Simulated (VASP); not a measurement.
A run of VASP 6.6.1 is set up as follows.

INCAR

```
SYSTEM = Ta
ALGO = Normal
EDIFF = 1E-7
EDIFFG = -0.01
ENCUT = 500
GGA = RP
GGA_COMPAT = .False.
IBRION = 2
ISIF = 3
ISMEAR = -1
LASPH = .True.
LCHARG = .False.
LREAL = .False.
LWAVE = .False.
NELM = 120
NELMIN = 4
NSW = 80
PREC = Accurate
SIGMA = 0.1
```

The input KPOINTS:

```
k-points
0
Gamma
  13 13 13
  0 0 0
```

The input POSCAR:

```
Ta
1.0
    2.8601010224     -0.0000000158     -0.0000000274
   -0.9533669925      2.6965291090     -0.0000000274
   -0.9533669925     -1.3482645149      2.3352627333
Ta
1
Direct
    0.0000000000      0.0000000000      0.0000000000
```

Potentials or basis: VASP PAW PBE potentials, release 64 (Ta_pv).

Launch:

```console
$ cat potpaw_PBE.64/Ta_pv/POTCAR > POTCAR
$ mpirun -np 1 vasp_std > vasp.out
```

(1) Estimate the relaxed cell.

(2) Predict the relaxed volume.

(3) What does it give for the space group after relaxing (to 0.1 Å)?

Results:

(1) a = 2.893 Å, b = 2.893 Å, c = 2.893 Å, α = 109.47°, β = 109.47°, γ = 109.47°.

(2) 18.65 Å³/atom.

(3) Im-3m (No. 229).

Caveat: the PAW data sets were made with another functional, which shifts forces and pressure a little.

Run time: the RPBE cell relaxation behind this took 28 s (wall time) on one MPI rank of Intel Xeon 8481C. The host was shared with other jobs, which can slow a run.
